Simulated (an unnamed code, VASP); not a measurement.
**SnO: VASP beside the unnamed code**

INCAR

```
SYSTEM = SnO
PREC = Accurate ; ENCUT = 600
EDIFF = 1E-6 ; ISMEAR = 0
SIGMA = 0.1 ; LREAL = .FALSE.
LASPH = .TRUE. ; NELM = 80
ALGO = Normal ; ISIF = 3
LWAVE = .FALSE. ; LCHARG = .FALSE.
GGA = PE ; IBRION = 2
NSW = 90 ; EDIFFG = -0.04
```

Contents of KPOINTS:

```
regular mesh
0
G
  6 6 6
  0 0 0
```

The input POSCAR:

```
SnO
1.0
    3.3219574200      0.0000000000      0.0000000000
    0.0000000000      3.3219574200      0.0000000000
    0.0000000000      0.0000000000      3.3219574200
Sn O
1 1
Direct
    0.5000000000      0.5000000000      0.5000000000
    0.0000000000      0.0000000000      0.0000000000
```

Input for the unnamed code:

```yaml
crystal:
  lattice:
    - [3.32195742, 0.0, 0.0]
    - [0.0, 3.32195742, 0.0]
    - [0.0, 0.0, 3.32195742]
  atoms:
    - { symbol: Sn, position: [0.5, 0.5, 0.5] }
    - { symbol: O, position: [0.0, 0.0, 0.0] }
basis:
  ecutwfc: 420
kpoints:
  mp_grid: { grid: [6, 6, 6] }
hamiltonian:
  xc: pbe
scf:
  occupations: { method: gaussian, width: 0.1 }
  lower_state_search: "off"
output:
  forces: true
  stress: true
  eigenvalues: true
relax:
  adjacent_minimum: "off"
  f_tol: 0.04
  max_steps: 70
  cell: { stress_tol: 0.4 }
```

Change from the starting cell: species swapped into the TmAu type (Pm-3m, No. 221).

Alike in both runs: task relaxation of cell and atoms; functional PBE; k mesh 6 × 6 × 6; occupations gaussian, width 0.1 eV; no spin polarisation.

```csv
,VASP,unnamed code
version,VASP 6.6.1,unnamed code
potentials or method,"VASP PAW PBE potentials, release 64 (Sn_d, O), cutoff 600 eV","scalar-relativistic, plane waves, PAW"
valence electrons in the cell,20,20
```

|  | VASP | unnamed code | unnamed code less VASP |
| --- | --- | --- | --- |
| gap on the k mesh at the Fermi level, each at its own relaxed structure (eV) | 0.29 | 0.30 | +0.008 |
| relaxed volume (Å³/atom) | 15.38 | 15.41 | +0.025 |
| relaxed cell length with the largest relative difference (Å) | 3.133 | 3.135 | +0.0017 |

Noted on VASP's run: the volume moved by over 15 %.

How long it took:

|  | VASP | unnamed code |
| --- | --- | --- |
| wall time | not given | 5 s |
| run on | 1 core | 1 thread |
| processor | AMD EPYC 7R13 (Zen 3) | Arm Neoverse V2 |
| launch command | `mpirun -np 1 vasp_std > vasp.out` | `dft run input.yaml --threads 1 --pin off --max-ram 2048MiB --backend cpu --events-out ev --progress --plain --runs-dir out` |

Each time is that of a single run on a host shared with other jobs, which can slow it. The unnamed code's time covers its whole relaxation, of 7 steps. The unnamed code was a development build. These times show the scale of the cost.
